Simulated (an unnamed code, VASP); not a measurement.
## TiSi6Mo: VASP beside the unnamed code

```
Ti Si Mo
1.0
     0.00011    3.44050    0.00035
    -0.03721   -0.00003    3.90471
     8.72515   -1.71990   -0.00282
Ti Si Mo
1 6 1
Direct
  0.92282 0.99869 0.84556
  0.31145 0.95959 0.62283
  0.17523 0.01474 0.35035
  0.68663 0.56370 0.37299
  0.81936 0.48079 0.63857
  0.54567 0.99556 0.09217
  0.45829 0.49838 0.91651
  0.08050 0.48855 0.16092
```

Change from the starting cell: cell x1, atoms moved at random (sigma 0.1 Å) and cell strained at random (1.5 %), then relaxed without symmetry.

Alike in both runs: functional PBE; k mesh 6 × 6 × 6; occupations gaussian, width 0.2 eV; no spin polarisation.

The unnamed code relaxed the structure, and its values are those at the end. VASP's run is a single point on that final structure, the one shown.

|  | VASP | unnamed code |
| --- | --- | --- |
| version | VASP 6.6.1 | unnamed code |
| potentials or method | VASP PAW PBE potentials, release 64 (Ti_sv, Si, Mo_sv) | scalar-relativistic, plane waves, PAW |
| plane-wave cutoff (eV) | 520 | 420 |
| valence electrons in the cell | 50 | 50 |

VASP gave:

- gap on the k mesh at the Fermi level (eV): none
- pressure (GPa): 0.1
- rms of the force components (eV/Å): 0.011

Question: Estimate the unnamed code's values.

Answer: gap on the k mesh at the Fermi level (eV): none; pressure (GPa): 0.0; rms of the force components (eV/Å): 0.007.

A gap of «none» marks a metal or a gap that the smearing closes. The functional is the same, so the differences come from potentials, cutoffs and numerics.

Time and hardware:

|  | VASP | unnamed code |
| --- | --- | --- |
| wall time | not given | 6.7 min |
| run on | 1 core | 1 thread |
| processor | virtual AMD Turin | Intel Xeon at 2.7 GHz |
| launch command | `mpirun -np 1 vasp_std > vasp.out` | `dft run input.yaml --threads 1 --pin off --max-ram 2560MiB --backend cpu --events-out ev --progress --plain --runs-dir out` |

Each time is that of a single run on a shared host, so it is rough. The unnamed code's time covers its whole relaxation, of 10 steps. The unnamed code was a development build.
